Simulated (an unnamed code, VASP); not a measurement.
## NiO in VASP and in the unnamed code

Contents of POSCAR:

```
NiO
1.0
    0.0000000000      2.0859016414      2.0859016414
    2.0859016414      0.0000000000      2.0859016414
    2.0859016414      2.0859016414      0.0000000000
Ni O
1 1
Direct
    0.0000000000      0.0000000000      0.0000000000
    0.5000000000      0.5000000000      0.5000000000
```

The input INCAR.step1:

```
ALGO = Normal ; EDIFF = 1E-5
ENCUT = 770 ; GGA = PE
GGA_COMPAT = F ; ISMEAR = 1
ISPIN = 2 ; LASPH = T
LCHARG = F ; LDAU = T
LDAUJ = 0 0 ; LDAUL = 2 -1
LDAUTYPE = 2 ; LDAUU = 5 0
LMAXMIX = 4 ; LREAL = F
LWAVE = T ; MAGMOM = 1 0
NBANDS = 23 ; NELM = 200
PREC = Accurate ; SIGMA = 0.1
```

File INCAR.step2:

```
ALGO = Normal ; EDIFF = 1E-6
ENCUT = 770 ; GGA_COMPAT = F
ISIF = 2 ; ISMEAR = 1
ISPIN = 2 ; ISTART = 1
IVDW = 12 ; LASPH = T
LCHARG = F ; LDAU = T
LDAUJ = 0 0 ; LDAUL = 2 -1
LDAUPRINT = 1 ; LDAUTYPE = 2
LDAUU = 5 0 ; LMAXMIX = 4
LMIXTAU = T ; LORBIT = 11
LREAL = F ; LWAVE = F
MAGMOM = 1 0 ; METAGGA = R2SCAN
NBANDS = 23 ; NELM = 200
PREC = Accurate ; SIGMA = 0.1
VDW_A1 = 0.49484001 ; VDW_A2 = 5.73083694
VDW_S6 = 1.0 ; VDW_S8 = 0.78981345
```

KPOINTS

```
k-points
0
Gamma
  11 11 11
```

File input.yaml:

```yaml
crystal:
  lattice:
    - [0.0, 2.0859016414, 2.0859016414]
    - [2.0859016414, 0.0, 2.0859016414]
    - [2.0859016414, 2.0859016414, 0.0]
  atoms:
    - { symbol: Ni, position: [0.0, 0.0, 0.0], spin: 1.0 }
    - { symbol: O, position: [0.5, 0.5, 0.5] }
hamiltonian:
  xc: r2scan
  pseudopotentials: { kind: paw, core: small }
  dispersion: d3bj
  hubbard: { sites: [{ species: Ni, l: d, u_eff: 5.0 }], double_counting: fll }
magnetization:
  spin_polarized: true
kpoints:
  mp_grid: { grid: [11, 11, 11] }
scf:
  occupations: { method: methfessel_paxton, width: 0.1 }
output:
  forces: true
  stress: true
  eigenvalues: true
  write_density: true
  write_potential: true
  elf: true
  volumetric_format: npy
```

Alike in both runs: functional r2SCAN; dispersion D3(BJ); k mesh 11 × 11 × 11; occupations methfessel-paxton of order 1, width 0.1 eV; collinear spin; Hubbard terms Ni d U = 5.0 eV.

|  | VASP | unnamed code |
| --- | --- | --- |
| version | VASP 6.6.1 | unnamed code |
| potentials or method | VASP PAW PBE potentials, release 64 (Ni_sv_GW, O) | unnamed-code PAW |
| plane-wave cutoff (eV) | 770 | 500 |
| valence electrons in the cell | 24 | 24 |
| task | single point | electron localisation function |

```tsv
	VASP	unnamed code	unnamed code less VASP
gap on the k mesh at the Fermi level (eV)	2.96	2.89	-0.073
least direct gap on the mesh (eV)	4.38	3.98	-0.404
pressure (GPa)	3.6	5.6	+2.01
net moment per atom (μB)	1.00	1.00	0.000
size of the moment on the site where the two differ most (μB)	1.81	1.76	-0.055
```

VASP's potentials were made for PBE, not for r2SCAN. Site moments also hang on the region over which each program counts them. The programs project onto different local orbitals, so the same U acts differently, and such runs can settle in different states.

Noted on the unnamed code's run: the magnetic or orbital state may not be the lowest; odd divisions of the mesh miss points on the zone boundary, where band edges often lie, so the gap on the mesh can be too wide.

Run times:

- unnamed code: 5.2 s of wall time on 1 thread of an AMD EPYC 9B45 (Zen 5), started by `dft run input.yaml --threads 1 --pin off --max-ram 2560MiB --backend cpu --events-out ev --progress --plain --runs-dir out`.

Each run was timed once on a host shared with other jobs, which can slow it. A run may also have computed things that aren't shown. The unnamed code was a development build.
